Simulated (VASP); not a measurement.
# ZrSeS in VASP: relaxation of the atoms with PBE

Aim: the relaxation of the atoms of ZrSeS with PBE.

Program: VASP 6.6.1. These are calculated values, not measurements. Logs are shortened: lines on timing, memory, paths and dates and some standing lists are left out, and cuts for length are marked.

## 1. The cell of the first run

The cell holds a slab with vacuum, 6 atoms: a = 3.750 Å, b = 3.750 Å, c = 24.232 Å, α = 90.00°, β = 90.00°, γ = 120.00°.

## 2. Relaxation of the atoms, PBE

File INCAR:

```
SYSTEM = ZrSeS
PREC = Accurate
ENCUT = 450
EDIFF = 1E-7
ISMEAR = -1
SIGMA = 0.05
LREAL = .FALSE.
LASPH = .TRUE.
NELM = 120
ALGO = Normal
ISIF = 2
LWAVE = .FALSE.
LCHARG = .FALSE.
LDIPOL = .TRUE.
IDIPOL = 3
DIPOL = 0.5 0.5 0.502
GGA = PE
IBRION = 2
NSW = 60
EDIFFG = -0.02
GGA_COMPAT = .FALSE.
NELMIN = 4
NELMDL = -8
```

File KPOINTS:

```
regular mesh
0
G
  8 8 1
  0 0 0
```

File POSCAR:

```
ZrSeS
1.0
    3.7500238339      0.0000000000      0.0000000000
   -1.8750119170      3.2476159049      0.0000000000
    0.0000000000      0.0000000000     24.2321087880
Se Zr S
2 2 2
Selective dynamics
Direct
    0.3333333300      0.6666666600      0.3095066990  F F F
    0.3333333300      0.6666666600      0.5668025434  T T T
    0.6666666700      0.3333333400      0.3761800593  F F F
    0.6666666700      0.3333333400      0.6334759038  T T T
    0.0000000000      0.0000000000      0.4331974566  F F F
    0.0000000000      0.0000000000      0.6904933010  T T T
```

Potentials or basis: VASP PAW PBE potentials, release 64 (Se, Zr_sv, S).

On the command line:

```bash
> cat potpaw_PBE.64/Se/POTCAR potpaw_PBE.64/Zr_sv/POTCAR potpaw_PBE.64/S/POTCAR > POTCAR
> mpirun -np 1 vasp_std > vasp.out
```

OUTCAR:

```text
SYSTEM = ZrSeS
   PREC = Accurate
   ENCUT = 450
   EDIFF = 1E-7
   ISMEAR = -1
   LREAL = .FALSE.
   LASPH = .TRUE.
   NELM = 120
   ISIF = 2
   GGA = PE
   IBRION = 2
   NSW = 60
   EDIFFG = -0.02
   NELMIN = 4
   NELMDL = -8

 ion  position               nearest neighbor table
   1  0.333  0.667  0.310-   3 2.70   3 2.70   3 2.70
   2  0.333  0.667  0.567-   4 2.70   4 2.70   4 2.70
   3  0.667  0.333  0.376-   5 2.57   5 2.57   5 2.57   1 2.70   1 2.70   1 2.70
   4  0.667  0.333  0.633-   6 2.57   6 2.57   6 2.57   2 2.70   2 2.70   2 2.70
   5  0.000  0.000  0.433-   3 2.57   3 2.57   3 2.57
   6  0.000  0.000  0.690-   4 2.57   4 2.57   4 2.57

  LATTYP: Found a hexagonal cell.
 ALAT       =     3.7500238339
 C/A-ratio  =     6.4618546071

  Lattice vectors:

 A1 = (   3.7500238339,   0.0000000000,   0.0000000000)
 A2 = (  -1.8750119170,   3.2476159049,   0.0000000000)
 A3 = (   0.0000000000,   0.0000000000,  24.2321087880)

Analysis of symmetry for initial positions (statically):
=====================================================================
 Subroutine PRICEL returns:
 Original cell was already a primitive cell.

 Routine SETGRP: Setting up the symmetry group for a
 hexagonal supercell.

 Subroutine GETGRP returns: Found  6 space group operations
 (whereof  6 operations were pure point group operations)
 out of a pool of 24 trial point group operations.

The static configuration has the point symmetry C_3v.

Analysis of symmetry for dynamics (positions and initial velocities):
=====================================================================
 Subroutine PRICEL returns:
 Original cell was already a primitive cell.

 Routine SETGRP: Setting up the symmetry group for a
 hexagonal supercell.

 Subroutine GETGRP returns: Found  6 space group operations
 (whereof  6 operations were pure point group operations)
 out of a pool of 24 trial point group operations.

The dynamic configuration has the point symmetry C_3v.

Analysis of constrained symmetry for selective dynamics:
=====================================================================
 Subroutine PRICEL returns:
 Original cell was already a primitive cell.

 Routine SETGRP: Setting up the symmetry group for a
 hexagonal supercell.

 Subroutine GETGRP returns: Found  6 space group operations
 (whereof  6 operations were pure point group operations)
 out of a pool of 24 trial point group operations.

The constrained configuration has the point symmetry C_3v.

 Subroutine INISYM returns: Found  6 space group operations
 (whereof  6 operations are pure point group operations),
 and found     1 'primitive' translations

----------------------------------------------------------------------------------------

                                     Primitive cell

  volume of cell :     295.1141

  direct lattice vectors                    reciprocal lattice vectors
     3.750023834  0.000000000  0.000000000     0.266664972  0.153959093  0.000000000
    -1.875011917  3.247615905  0.000000000     0.000000000  0.307918187  0.000000000
     0.000000000  0.000000000 24.232108788     0.000000000  0.000000000  0.041267560

  length of vectors
     3.750023834  3.750023834 24.232108788     0.307918187  0.307918187  0.041267560

  position of ions in fractional coordinates (direct lattice)
     0.333333330  0.666666660  0.309506699
     0.333333330  0.666666660  0.566802543
     0.666666670  0.333333340  0.376180059
     0.666666670  0.333333340  0.633475904
     0.000000000  0.000000000  0.433197457
     0.000000000  0.000000000  0.690493301

  ion indices of the primitive-cell ions
   primitive index   ion index
                 1           1
                 2           2
                 3           3
                 4           4
                 5           5
                 6           6
[... 24 lines left out ...]

 Found     10 irreducible k-points:

 Following reciprocal coordinates:
            Coordinates               Weight
  0.000000  0.000000  0.000000      1.000000
  0.125000 -0.000000  0.000000      6.000000
  0.250000 -0.000000  0.000000      6.000000
  0.375000  0.000000  0.000000      6.000000
  0.500000 -0.000000  0.000000      3.000000
  0.125000  0.125000  0.000000      6.000000
  0.250000  0.125000  0.000000     12.000000
  0.375000  0.125000  0.000000     12.000000
  0.250000  0.250000  0.000000      6.000000
  0.375000  0.250000  0.000000      6.000000
   k-points           NKPTS =     10   k-points in BZ     NKDIM =     10   number of bands    NBANDS=     28
   number of dos      NEDOS =    301   number of ions     NIONS =      6
   total plane-waves  NPLWV = 131712
   dimension x,y,z NGX =    28 NGY =   28 NGZ =  168
   dimension x,y,z NGXF=    56 NGYF=   56 NGZF=  336
   ions per type =               2   2   2
   NGX,Y,Z   is equivalent  to a cutoff of  12.41, 12.41, 11.53 a.u.
   NGXF,Y,Z  is equivalent  to a cutoff of  24.83, 24.83, 23.05 a.u.
 SYSTEM =  ZrSeS
   PREC   = accura    normal or accurate (medium, high low for compatibility)
   ISTART =      0    job   : 0-new  1-cont  2-samecut
   ICHARG =      2    charge: 1-file 2-atom 10-const
   ISPIN  =      1    spin polarized calculation?
   LNONCOLLINEAR =      F non collinear calculations
   LSORBIT =      F    spin-orbit coupling
   LASPH  =      T    aspherical Exc in radial PAW
   ENCUT  =  450.0 eV  33.07 Ry    5.75 a.u.   6.49  6.49 41.91*2*pi/ulx,y,z
   NELM   =    120;   NELMIN=  4; NELMDL= -8     # of ELM steps
   EDIFF  = 0.1E-06   stopping-criterion for ELM
   LREAL  =      F    real-space projection
   EDIFFG = -.2E-01   stopping-criterion for IOM
   NSW    =     60    number of steps for IOM
   IBRION =      2    ionic relax: 0-MD 1-quasi-New 2-CG
   NFREE  =      1    steps in history (QN), initial steepest desc. (CG)
   ISIF   =      2    stress and relaxation
   ISYM   =      2    0-nonsym 1-usesym 2-fastsym
   POTIM  = 0.5000    time-step for ionic-motion
   TEBEG  =    0.0;   TEEND  =   0.0 temperature during run
   PSTRESS=    0.0 pullay stress
   NELECT =      48.0000    total number of electrons
   NUPDOWN=      -1.0000    fix difference up-down
   EMIN   =  10.00;   EMAX   =-10.00  energy-range for DOS
   EFERMI =   0.00;   METHOD = LEGACY
   ISMEAR =    -1;   SIGMA  =   0.05  broadening in eV -4-tet -1-fermi 0-gaus
   EFERMI_NEDOS =   21; number of points for ismear=-14 and -15
   IALGO  =     38    algorithm
   IMIX   =      4    mixing-type and parameters
     AMIX     =   0.40;   BMIX     =  1.00
     AMIX_MAG =   1.60;   BMIX_MAG =  1.00
  volume/ion in A,a.u.               =      49.19       331.92
  Fermi-wavevector in a.u.,A,eV,Ry     =   0.893632  1.688719 10.865310  0.798578
  Thomas-Fermi vector in A             =   2.015734
   LORBIT       =      0    0 simple, 1 ext, 2 COOP (PROOUT), +10 PAW based schemes
   GGA     = PE    functional components
   LHFCALC =     F    Hartree Fock is set to
   AEXX    =    0.0000 exact exchange contribution
   IVDW    =     0    specifies the selected vdW correction
   LEPSILON=     F    determine dielectric tensor
   LRPA    =     F    only Hartree local field effects (RPA)
 conjugate gradient relaxation of ions
 non-spin polarized calculation
  energy-cutoff  :      450.00
  volume of cell :      295.11
 maximum number of plane-waves:      6479
 NGX is ok and might be reduce to    28
   NGX = 13   NGY = 13   NGZ = 83

 dipolmoment           0.000000      0.000000      0.000562 electrons x Angstroem

--------------------------------------- Ionic step        1  -------------------------------------------

 number of electron      48.0000002 magnetization

 Free energy of the ion-electron system (eV)
  ---------------------------------------------------
  ext. energy  EPLUGINS =         0.00000000
  ---------------------------------------------------
  free energy    TOTEN  =       -41.02570426 eV

  energy without entropy =      -41.02564525  energy(sigma->0) =      -41.02567476

------------------------ aborting loop because EDIFF is reached ----------------------------------------

  FORCE on cell =-STRESS in cart. coord.  units (eV):
  Direction    XX          YY          ZZ          XY          YZ          ZX
  --------------------------------------------------------------------------------------
  -------------------------------------------------------------------------------------
  Total        0.1494856      0.1494856      0.9853493     -0.0000000      0.0000000      0.0000000
  in kB        0.8115588      0.8115588      5.3494719     -0.0000000      0.0000000      0.0000000
  external PRESSURE =       2.3241965 kB  Pullay stress =       0.0000000 kB
[... 101 lines left out ...]
  FREE ENERGIE OF THE ION-ELECTRON SYSTEM (eV)
  ---------------------------------------------------
  free  energy   TOTEN  =       -41.0270470142 eV

  energy  without entropy=      -41.0269774647  energy(sigma->0) =      -41.02701224

 vacuum level on the upper side and lower side of the slab       (xc-potential included)        -0.100         0.037

[... ionic steps 4 to 21 ...]

--------------------------------------- Ionic step       22  -------------------------------------------

 number of electron      48.0000002 magnetization

------------------------ aborting loop because EDIFF is reached ----------------------------------------
[... 75 lines left out ...]
--------------------------------------- Ionic step       24  -------------------------------------------

 number of electron      48.0000001 magnetization

 dipolmoment           0.000000      0.000000     -0.005993 electrons x Angstroem

 Free energy of the ion-electron system (eV)
  ---------------------------------------------------
  ext. energy  EPLUGINS =         0.00000000
  ---------------------------------------------------
  free energy    TOTEN  =       -41.03898581 eV

  energy without entropy =      -41.03891138  energy(sigma->0) =      -41.03894859

 E-fermi :  -0.4351     XC(G=0):  -5.1978

 val. band max:       -0.7874612328   @ k =   0.0000   0.0000   0.0000
 cond. band min:      -0.0633215621   @ k =   0.5000  -0.0000   0.0000
 fundamental gap:      0.7241396707
 Fermi energy:        -0.4351195757

 k-point     1 :       0.0000    0.0000    0.0000
  band No.  band energies     occupation
      1     -50.1251      2.00000
      2     -50.0651      2.00000
      3     -28.1653      2.00000
      4     -28.1114      2.00000
      5     -28.0444      2.00000
      6     -28.0444      2.00000
[... 299 lines left out ...]
     27       1.7374      0.00000
     28       1.8093      0.00000

------------------------ aborting loop because EDIFF is reached ----------------------------------------

 vacuum level on the upper side and lower side of the slab       (xc-potential included)        -0.208        -0.118

  FORCE on cell =-STRESS in cart. coord.  units (eV):
  Direction    XX          YY          ZZ          XY          YZ          ZX
  --------------------------------------------------------------------------------------
  -------------------------------------------------------------------------------------
  Total       -0.0658775     -0.0658775      0.3921184      0.0000000      0.0000000      0.0000000
  in kB       -0.3576494     -0.3576494      2.1288151      0.0000000      0.0000000      0.0000000
  external PRESSURE =       0.4711721 kB  Pullay stress =       0.0000000 kB
[... 21 lines left out ...]
  FREE ENERGIE OF THE ION-ELECTRON SYSTEM (eV)
  ---------------------------------------------------
  free  energy   TOTEN  =       -41.0389858125 eV

  energy  without entropy=      -41.0389113761  energy(sigma->0) =      -41.03894859

 reached required accuracy - stopping structural energy minimisation

 vacuum level on the upper side and lower side of the slab         4.889         4.979
```

Wall time 32 min (1 thread of AMD EPYC 7R43 (Zen 3), shared host); peak memory 0.35 GiB.

Results:

```yaml
Free_energy: -41.0390 eV
Energy_gained_by_relaxing: 2.2 meV/atom
Ionic_steps: 24
Band_gap_on_the_k_mesh: 0.72 eV (least direct gap 1.25 eV)
```

The path:
```csv
step,energy change (eV),largest force on free atoms (eV/Å),pressure (GPa)
1,0.0000,0.1420,0.23
2,-0.0013,0.0715,0.17
3,-0.0013,0.0748,0.15
4,-0.0016,0.0355,0.13
5,-0.0016,0.0284,0.10
6,-0.0017,0.0291,0.10
7,-0.0020,0.0310,0.09
8,-0.0025,0.0349,0.09
9,-0.0034,0.0435,0.08
10,-0.0051,0.0605,0.05
11,-0.0076,0.0960,0.00
12,-0.0098,0.1715,-0.10
13,-0.0099,0.1658,-0.09
14,-0.0104,0.1483,-0.08
15,-0.0112,0.1136,-0.05
16,-0.0123,0.0608,0.00
17,-0.0126,0.1145,0.11
18,-0.0128,0.0829,0.07
19,-0.0130,0.0460,0.08
20,-0.0131,0.0404,0.09
21,-0.0131,0.0363,0.09
22,-0.0132,0.0305,0.08
23,-0.0132,0.0248,0.06
24,-0.0133,0.0102,0.05
```

Final structure:
```
Se Zr S
1.0
     3.75002    0.00000    0.00000
    -1.87501    3.24762    0.00000
     0.00000    0.00000   24.23211
Se Zr S
2 2 2
Direct
  0.33333 0.66667 0.30951
  0.33333 0.66667 0.58320
  0.66667 0.33333 0.37618
  0.66667 0.33333 0.65073
  0.00000 0.00000 0.43320
  0.00000 0.00000 0.70789
```
